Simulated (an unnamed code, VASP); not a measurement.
Two plane-wave programs on BaTiO3

Contents of POSCAR:

```
BaTiO3
1.0
    2.8399983158      1.6396737921      2.3313532671
   -2.8399983158      1.6396737921      2.3313532671
    0.0000000000     -3.2793475843      2.3313532671
Ba Ti O
1 1 3
Direct
   -0.0032057792     -0.0032057792     -0.0032057792
    0.4833346603      0.4833346603      0.4833346603
    0.5098255442      0.5098255442      0.0194200304
    0.0194200304      0.5098255442      0.5098255442
    0.5098255442      0.0194200304      0.5098255442
```

The input INCAR.step1:

```
SYSTEM = BaTiO3
PREC     = Accurate       ! precision mode
ENCUT    = 1480           ! plane-wave cutoff, eV
ISMEAR   = 0              ! smearing method
SIGMA    = 0.01           ! smearing width, eV
LREAL    = .FALSE.        ! projectors in reciprocal space
LASPH    = .TRUE.         ! aspherical terms in the spheres
NELM     = 120            ! most SCF steps
NBANDS   = 28             ! bands
GGA      = PE             ! functional
ALGO     = Normal         ! electronic algorithm
EDIFF    = 1E-5           ! SCF threshold, eV
LWAVE    = .TRUE.         ! write WAVECAR
LCHARG   = .FALSE.        ! write CHGCAR
GGA_COMPAT= .FALSE.
```

File INCAR.step2:

```
SYSTEM = BaTiO3
PREC     = Accurate       ! precision mode
ENCUT    = 1480           ! plane-wave cutoff, eV
EDIFF    = 1E-6           ! SCF threshold, eV
ISMEAR   = 0              ! smearing method
SIGMA    = 0.01           ! smearing width, eV
LREAL    = .FALSE.        ! projectors in reciprocal space
LASPH    = .TRUE.         ! aspherical terms in the spheres
NELM     = 120            ! most SCF steps
ALGO     = Normal         ! electronic algorithm
ISIF     = 2              ! what is computed and relaxed
LWAVE    = .FALSE.        ! write WAVECAR
LCHARG   = .FALSE.        ! write CHGCAR
METAGGA  = R2SCAN         ! meta-GGA
LMIXTAU  = .TRUE.       
NBANDS   = 28             ! bands
ISTART   = 1            
GGA_COMPAT= .FALSE.
```

The input KPOINTS:

```
Automatic mesh
0
G
  6 6 6
  0 0 0
```

Input for the unnamed code:

```yaml
crystal:
  lattice:
    - [2.8399983158, 1.6396737921, 2.3313532671]
    - [-2.8399983158, 1.6396737921, 2.3313532671]
    - [0.0, -3.2793475843, 2.3313532671]
  atoms:
    - { symbol: Ba, position: [-0.0032057792, -0.0032057792, -0.0032057792] }
    - { symbol: Ti, position: [0.4833346603, 0.4833346603, 0.4833346603] }
    - { symbol: O, position: [0.5098255442, 0.5098255442, 0.0194200304] }
    - { symbol: O, position: [0.0194200304, 0.5098255442, 0.5098255442] }
    - { symbol: O, position: [0.5098255442, 0.0194200304, 0.5098255442] }
kpoints:
  mp_grid: { grid: [6, 6, 6] }
  band_path:
    path:
      - [0.0, 0.0, 0.0]
      - [0.5, 0.5, 0.5]
      - [0.5035661172, 0.4964338828, 0.5]
      - [0.5, -0.4964338828, 0.4964338828]
      - [0.5, 0.0, 0.0]
      - [0.4982169414, -0.4982169414, 0.0]
      - [0.5017830586, 0.0, 0.4982169414]
      - [-0.052083, 0.010417, 0.010417]
      - [0.0498216941, -0.0498216941, 0.0]
    npoints: 1
hamiltonian:
  xc: r2scan
scf:
  occupations: { method: fixed }
  n_extra_bands: 5
output:
  forces: true
  stress: true
  eigenvalues: true
```

Alike in both runs: task single point; functional r2SCAN; k mesh 6 × 6 × 6; no spin polarisation.

```csv
,VASP,unnamed code
version,VASP 6.6.1,unnamed code
potentials or method,"VASP PAW PBE potentials, release 64 (Ba_sv, Ti_sv, O_h)","plane waves, PAW"
plane-wave cutoff (eV),1480,500
occupations,"gaussian, width 0.01 eV",fixed
valence electrons in the cell,40,40
```

VASP gave:

```
gap on the k mesh at the Fermi level (eV)                     : 2.86
pressure (GPa)                                                : 1.8
traceless stress, the component that is largest in VASP (GPa) : -0.07
rms of the force components (eV/Å)                            : 0.051
```

What did the unnamed code give for the same quantities?

gap on the k mesh at the Fermi level (eV): 2.87; pressure (GPa): 0.0; traceless stress, the component that is largest in VASP (GPa): 0.00; rms of the force components (eV/Å): 0.000.

VASP's potentials were made for PBE, not for r2SCAN. Atom by atom the forces differ by 0.051 eV/Å (rms over components).

Spin-orbit coupling is off throughout.

How long it took:

- unnamed code: 4.1 s of wall time on 2 threads of an Intel Xeon 6975P-C (Granite Rapids), started by `dft run input.yaml --threads 2 --pin off --max-ram 3686MiB --backend cpu --events-out ev --progress --plain --runs-dir out`.

Each run was timed once on a host shared with other jobs, which can slow it. A run may also have computed things that aren't shown. The unnamed code was a development build. These times show the scale of the cost.
